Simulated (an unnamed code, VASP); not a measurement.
## Mg9O8 in VASP and in the unnamed code

```
CELL_PARAMETERS angstrom
0.00000 4.31000 4.31000
4.31000 0.00000 4.31000
4.31000 4.31000 0.00000
ATOMIC_POSITIONS crystal
Mg 0.05949 0.05952 0.05943
Mg 0.99492 0.99481 0.48934
Mg 0.99505 0.48922 0.99509
Mg 0.99253 0.49314 0.49351
Mg 0.48933 0.99485 0.99499
Mg 0.49333 0.99247 0.49347
Mg 0.49334 0.49312 0.99259
Mg 0.49282 0.49271 0.49281
Mg 0.92103 0.92098 0.92094
O 0.24037 0.24021 0.24045
O 0.26175 0.26156 0.73595
O 0.26168 0.73585 0.26161
O 0.25266 0.72298 0.72342
O 0.73594 0.26156 0.26171
O 0.72310 0.25247 0.72334
O 0.72335 0.72314 0.25272
O 0.74801 0.74787 0.74804
```

Alike in both runs: functional LDA; k mesh 2 × 2 × 2; occupations fermi-dirac, width 0.02 eV; no spin polarisation.

The unnamed code relaxed the structure, and its values are those at the end. VASP's run is a single point on that final structure, the one shown.

|  | VASP | unnamed code |
| --- | --- | --- |
| version | VASP 6.6.1 | unnamed code |
| potentials or method | VASP PAW LDA potentials, release 64 (Mg, O), cutoff 520 eV | scalar-relativistic, plane waves, PAW |
| valence electrons in the cell | 66 | 138 |

The unnamed code gave:

```
rms of the force components (eV/Å) : 0.008
```

Q: Which values does VASP return?

A: rms of the force components (eV/Å): 0.030.

LDA's correlation is that of Perdew and Zunger in VASP and of Perdew and Wang (1992) in the unnamed code. VASP's potentials hold 66 valence electrons a cell and the unnamed code's 138, so a difference there can come from the potentials and not from the codes.

The k mesh is coarse, so the values compare programs but aren't converged.

Run times:

|  | VASP | unnamed code |
| --- | --- | --- |
| wall time | not given | 86 s |
| run on | 1 core | 1 thread |
| processor | AMD EPYC 7R43 (Zen 3) | Arm Neoverse V2 |
| launch command | `mpirun -np 1 vasp_std > vasp.out` | `dft run input.yaml --threads 1 --pin off --max-ram 3072MiB --backend cpu --events-out ev --progress --plain --runs-dir out` |

Each run was timed once on a shared host, so it is rough. The unnamed code's time covers its whole relaxation, of 24 steps. The unnamed code was a development build. These times show the scale of the cost.
